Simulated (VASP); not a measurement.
# Ru (Pm-3n) in VASP: further runs

Runs on Ru. Level: revPBE. Tasks: single point.

All numbers are computed with VASP 6.6.1; they aren't measurements. Logs are shortened: lines on timing, memory, paths and dates and some standing lists are left out, and cuts for length are marked.

## (1) The cell of the first run

It takes space group Pm-3n (No. 223, cubic). The conventional cell has a = 4.864 Å, b = 4.864 Å, c = 4.864 Å, α = 90.00°, β = 90.00°, γ = 90.00°. Ru (site symmetry m-3) has 12 Ru at 2.72 Å within 3.6 Å. Within 3.2 Å of Ru (site symmetry -4m2) lie 14 Ru at 2.43 to 2.98 Å.

## (2) Single point, revPBE

The input, INCAR:

```
SYSTEM = Ru
PREC = Accurate
ENCUT = 520
EDIFF = 1E-7
ISMEAR = -1
SIGMA = 0.1
LREAL = .False.
LASPH = .True.
NELM = 80
ALGO = Normal
ISIF = 2
LWAVE = .False.
LCHARG = .True.
GGA = RE
LELF = .True.
LVHAR = .True.
NBANDS = 66
```

The input, KPOINTS:

```
Automatic mesh
0
Gamma
  6 6 6
  0 0 0
```

The input, POSCAR:

```
Ru
1.0
    4.8638302129      0.0000000000      0.0000000000
    0.0000000000      4.8638302129      0.0000000000
    0.0000000000      0.0000000000      4.8638302129
Ru
8
Direct
    0.0000000000      0.0000000000      1.0000000000
    0.5000000000      0.5000000000      0.5000000000
    0.2500000000      0.0000000000      0.5000000000
    0.7500000000      0.0000000000      0.5000000000
    0.5000000000      0.2500000000      1.0000000000
    0.5000000000      0.7500000000      1.0000000000
    1.0000000000      0.5000000000      0.2500000000
    1.0000000000      0.5000000000      0.7500000000
```

Potentials or basis: VASP PAW PBE potentials, release 64 (Ru_pv).

Run with:

```console
$ cat potpaw_PBE.64/Ru_pv/POTCAR > POTCAR
$ mpirun -np 1 vasp_std > vasp.out
```

OUTCAR:

```text
SYSTEM = Ru
   PREC = Accurate
   ENCUT = 520
   EDIFF = 1E-7
   ISMEAR = -1
   LREAL = .False.
   LASPH = .True.
   NELM = 80
   ISIF = 2
   GGA = RE

 ion  position               nearest neighbor table
   1  0.000  0.000  0.000-   3 2.72   4 2.72   5 2.72   6 2.72   7 2.72   8 2.72   3 2.72   4 2.72
                             7 2.72   8 2.72   5 2.72   6 2.72
   2  0.500  0.500  0.500-   3 2.72   4 2.72   5 2.72   6 2.72   7 2.72   8 2.72   5 2.72   6 2.72
                             3 2.72   4 2.72   7 2.72   8 2.72
   3  0.250  0.000  0.500-   4 2.43   4 2.43   1 2.72   1 2.72   2 2.72   2 2.72   8 2.98   5 2.98
                             5 2.98   6 2.98   6 2.98   7 2.98   8 2.98   7 2.98
   4  0.750  0.000  0.500-   3 2.43   3 2.43   1 2.72   1 2.72   2 2.72   2 2.72   8 2.98   5 2.98
                             5 2.98   6 2.98   6 2.98   7 2.98   8 2.98   7 2.98
   5  0.500  0.250  0.000-   6 2.43   6 2.43   1 2.72   2 2.72   2 2.72   1 2.72   8 2.98   4 2.98
                             3 2.98   4 2.98   3 2.98   7 2.98   7 2.98   8 2.98
   6  0.500  0.750  0.000-   5 2.43   5 2.43   1 2.72   2 2.72   2 2.72   1 2.72   8 2.98   4 2.98
                             3 2.98   4 2.98   3 2.98   7 2.98   7 2.98   8 2.98
   7  0.000  0.500  0.250-   8 2.43   8 2.43   1 2.72   2 2.72   1 2.72   2 2.72   3 2.98   4 2.98
                             5 2.98   3 2.98   4 2.98   6 2.98   5 2.98   6 2.98
   8  0.000  0.500  0.750-   7 2.43   7 2.43   1 2.72   2 2.72   1 2.72   2 2.72   3 2.98   4 2.98
                             5 2.98   3 2.98   4 2.98   6 2.98   5 2.98   6 2.98

  LATTYP: Found a simple cubic cell.
 ALAT       =     4.8638302129

  Lattice vectors:

 A1 = (   4.8638302129,   0.0000000000,   0.0000000000)
 A2 = (   0.0000000000,   4.8638302129,   0.0000000000)
 A3 = (   0.0000000000,   0.0000000000,   4.8638302129)

Analysis of symmetry for initial positions (statically):
=====================================================================
 Subroutine PRICEL returns:
 Original cell was already a primitive cell.

 Routine SETGRP: Setting up the symmetry group for a
 simple cubic supercell.

 Subroutine GETGRP returns: Found 48 space group operations
 (whereof 24 operations were pure point group operations)
 out of a pool of 48 trial point group operations.

The static configuration has the point symmetry T_h .
 The point group associated with its full space group is O_h .

Analysis of symmetry for dynamics (positions and initial velocities):
=====================================================================
 Subroutine PRICEL returns:
 Original cell was already a primitive cell.

 Routine SETGRP: Setting up the symmetry group for a
 simple cubic supercell.

 Subroutine GETGRP returns: Found 48 space group operations
[... 121 lines left out ...]
   PSTRESS=    0.0 pullay stress
   NELECT =     112.0000    total number of electrons
   NUPDOWN=      -1.0000    fix difference up-down
   EMIN   =  10.00;   EMAX   =-10.00  energy-range for DOS
   EFERMI =   0.00;   METHOD = LEGACY
   ISMEAR =    -1;   SIGMA  =   0.10  broadening in eV -4-tet -1-fermi 0-gaus
   EFERMI_NEDOS =   21; number of points for ismear=-14 and -15
   IALGO  =     38    algorithm
   IMIX   =      4    mixing-type and parameters
     AMIX     =   0.40;   BMIX     =  1.00
     AMIX_MAG =   1.60;   BMIX_MAG =  1.00
  volume/ion in A,a.u.               =      14.38        97.06
  Fermi-wavevector in a.u.,A,eV,Ry     =   1.622442  3.065970 35.814848  2.632317
  Thomas-Fermi vector in A             =   2.716054
   LORBIT       =      0    0 simple, 1 ext, 2 COOP (PROOUT), +10 PAW based schemes
   GGA     = RE    functional components
   LHFCALC =     F    Hartree Fock is set to
   AEXX    =    0.0000 exact exchange contribution
   IVDW    =     0    specifies the selected vdW correction
   LEPSILON=     F    determine dielectric tensor
   LRPA    =     F    only Hartree local field effects (RPA)
 non-spin polarized calculation
  energy-cutoff  :      520.00
  volume of cell :      115.06
 maximum number of plane-waves:      3136
   NGX = 19   NGY = 19   NGZ = 19

 number of electron     112.0000099 magnetization

 Free energy of the ion-electron system (eV)
  ---------------------------------------------------
  ext. energy  EPLUGINS =         0.00000000
  ---------------------------------------------------
  free energy    TOTEN  =       -66.86946509 eV

  energy without entropy =      -66.48923449  energy(sigma->0) =      -66.67934979

 E-fermi :  12.0254     XC(G=0): -13.6860

 val. band max:       12.0237265762   @ k =   0.3333   0.3333   0.0000
 cond. band min:      12.0495654721   @ k =   0.3333   0.3333   0.1667
 fundamental gap:      0.0258388959
 Fermi energy:        12.0253559554

 k-point     1 :       0.0000    0.0000    0.0000
  band No.  band energies     occupation
      1     -31.8964      2.00000
      2     -31.8964      2.00000
      3     -31.7950      2.00000
      4     -31.2984      2.00000
      5     -31.2984      2.00000
      6     -31.2984      2.00000
[... 1369 lines left out ...]
     65      14.1959      0.00000
     66      14.1966      0.00000

------------------------ aborting loop because EDIFF is reached ----------------------------------------

  FORCE on cell =-STRESS in cart. coord.  units (eV):
  Direction    XX          YY          ZZ          XY          YZ          ZX
  --------------------------------------------------------------------------------------
  -------------------------------------------------------------------------------------
  Total       -0.0362171     -0.0362171     -0.0362171      0.0000000      0.0000000     -0.0000000
  in kB       -0.5043000     -0.5043000     -0.5043000      0.0000000      0.0000000     -0.0000000
  external PRESSURE =      -0.5043000 kB  Pullay stress =       0.0000000 kB

 VOLUME and BASIS-vectors are now :
 -----------------------------------------------------------------------------
  energy-cutoff  :      520.00
  volume of cell :      115.06
      direct lattice vectors                 reciprocal lattice vectors
     4.863830213  0.000000000  0.000000000     0.205599282  0.000000000  0.000000000
     0.000000000  4.863830213  0.000000000     0.000000000  0.205599282  0.000000000
     0.000000000  0.000000000  4.863830213     0.000000000  0.000000000  0.205599282

 POSITION                                       TOTAL-FORCE (eV/Angst)
 -----------------------------------------------------------------------------------
      0.00000      0.00000      0.00000         0.000000      0.000000     -0.000000
      2.43192      2.43192      2.43192         0.000000      0.000000     -0.000000
      1.21596      0.00000      2.43192        -0.000000     -0.000000      0.000000
      3.64787      0.00000      2.43192         0.000000      0.000000     -0.000000
      2.43192      1.21596      0.00000        -0.000000      0.000000      0.000000
      2.43192      3.64787      0.00000         0.000000      0.000000      0.000000
      0.00000      2.43192      1.21596         0.000000      0.000000      0.000000
      0.00000      2.43192      3.64787         0.000000     -0.000000     -0.000000
 -----------------------------------------------------------------------------------
    total drift:                                0.000000      0.000000     -0.000000

  FREE ENERGIE OF THE ION-ELECTRON SYSTEM (eV)
  ---------------------------------------------------
  free  energy   TOTEN  =       -66.8694650944 eV

  energy  without entropy=      -66.4892344920  energy(sigma->0) =      -66.67934979
```

stdout:

```text
POSCAR found type information on POSCAR Ru
 POSCAR found :  1 types and       8 ions
 scaLAPACK will be used
 -----------------------------------------------------------------------------
|                                                                             |
|                                                                             |
|     You enforced a specific xc type in the INCAR file but a different       |
|     I HOPE YOU KNOW WHAT YOU ARE DOING!                                     |
|                                                                             |
 -----------------------------------------------------------------------------

 LDA part: xc-table for (Slater+PW92), standard interpolation
 POSCAR, INCAR and KPOINTS ok, starting setup
 FFT: planning ... GRIDC
 FFT: planning ... GRID_SOFT
 FFT: planning ... GRID
 WAVECAR not read
 entering main loop
```

Run time: 2.9 min. Hardware: 1 thread of Oxide Virtual Turin-like, shared host; peak memory 0.22 GiB.

Results:

| Quantity | Value |
| --- | --- |
| Free energy | -66.8695 eV |
| Pressure | -0.1 GPa |
| Band gap on the k mesh | zero (bands 56 and 57 overlap by 0.84 eV) |

Caveat: the PAW data sets were made with another functional, which shifts forces and pressure a little.

## (3) Single point, revPBE

The input, INCAR:

```
  PREC = Accurate
  ENCUT = 520
  EDIFF = 1E-7
  ISMEAR = -1
  SIGMA = 0.1
  LREAL = F
  LASPH = T
  NELM = 60
  ALGO = Normal
  ISIF = 2
  LWAVE = F
  LCHARG = F
  GGA = RE
  NBANDS = 66
```

The input, KPOINTS:

```
regular mesh
0
Gamma
  7 7 7
```

POSCAR is that of step 2.

Potentials or basis: VASP PAW PBE potentials, release 64 (Ru_pv).

Run with:

```console
$ cat potpaw_PBE.64/Ru_pv/POTCAR > POTCAR
$ mpirun -np 1 vasp_std > vasp.out
```

It took 2.6 min on 1 thread of Oxide Virtual Turin-like, shared host; peak memory 0.22 GiB.

The run converged. Its results:

* Free energy: -66.9422 eV
* Pressure: -0.2 GPa
* Band gap on the k mesh: zero (bands 56 and 57 overlap by 0.49 eV)

Levels at points of the mesh, in eV from the Fermi level:
| k point | band 54 | band 55 | band 56 | band 57 | band 58 | band 59 |
| --- | --- | --- | --- | --- | --- | --- |
| (0.00, 0.00, 0.00) | -0.62 | -0.62 | -0.26 | -0.26 | 0.28 | 0.28 |

Caveat: the PAW data sets were made with another functional, which shifts forces and pressure a little.

The gap in the log of VASP goes by the Fermi energy; the results here count the filled bands.